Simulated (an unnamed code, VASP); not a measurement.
# InGaAs2 in VASP and in the unnamed code

```
In Ga As
1.0
     4.14416    0.00021   -0.00061
     0.00021    4.14417    0.00035
    -0.00087    0.00049    5.90285
In Ga As
1 1 2
Direct
  0.00012 0.00015 0.50000
  0.49980 0.49982 0.99999
  0.50016 0.99988 0.76975
  0.99992 0.50015 0.23025
```

Change from the starting cell: all atoms moved at random, sigma 0.05 Å a component; relaxed back.

Alike in both runs: functional PBEsol; k mesh 8 × 8 × 6; occupations gaussian, width 0.15 eV; no spin polarisation.

The unnamed code relaxed the structure, and its values are those at the end. VASP's run is a single point on that final structure, the one shown.

|  | VASP | unnamed code |
| --- | --- | --- |
| version | VASP 6.6.1 | unnamed code |
| potentials or method | VASP PAW PBE potentials, release 64 (In_d, Ga_d, As) | scalar-relativistic, plane waves, PAW |
| plane-wave cutoff (eV) | 500 | 420 |
| valence electrons in the cell | 36 | 56 |

The unnamed code gave:

```
gap on the k mesh at the Fermi level (eV) : none
pressure (GPa)                            : 0.0
```

Q: Which values does VASP return?

A: gap on the k mesh at the Fermi level (eV): none; pressure (GPa): 0.1.

VASP's potentials were made for PBE, not for PBEsol. A gap of «none» marks a metal or a gap that the smearing closes. With one functional, cell and mesh, what is left measures potentials, basis and numerics. VASP's potentials hold 36 valence electrons a cell and the unnamed code's 56, so a difference there can come from the potentials and not from the codes.

Run times:

|  | VASP | unnamed code |
| --- | --- | --- |
| wall time | not given | 7.9 min |
| run on | 1 core | 1 thread |
| processor | virtual AMD Turin | Arm Neoverse V2 |
| launch command | `mpirun -np 1 vasp_std > vasp.out` | `dft run input.yaml --threads 1 --pin off --max-ram 2560MiB --backend cpu --events-out ev --progress --plain --runs-dir out` |

Each time is that of a single run on a shared host, so it is rough. The unnamed code's time covers its whole relaxation, of 6 steps. The unnamed code was a development build. These times show the scale of the cost.
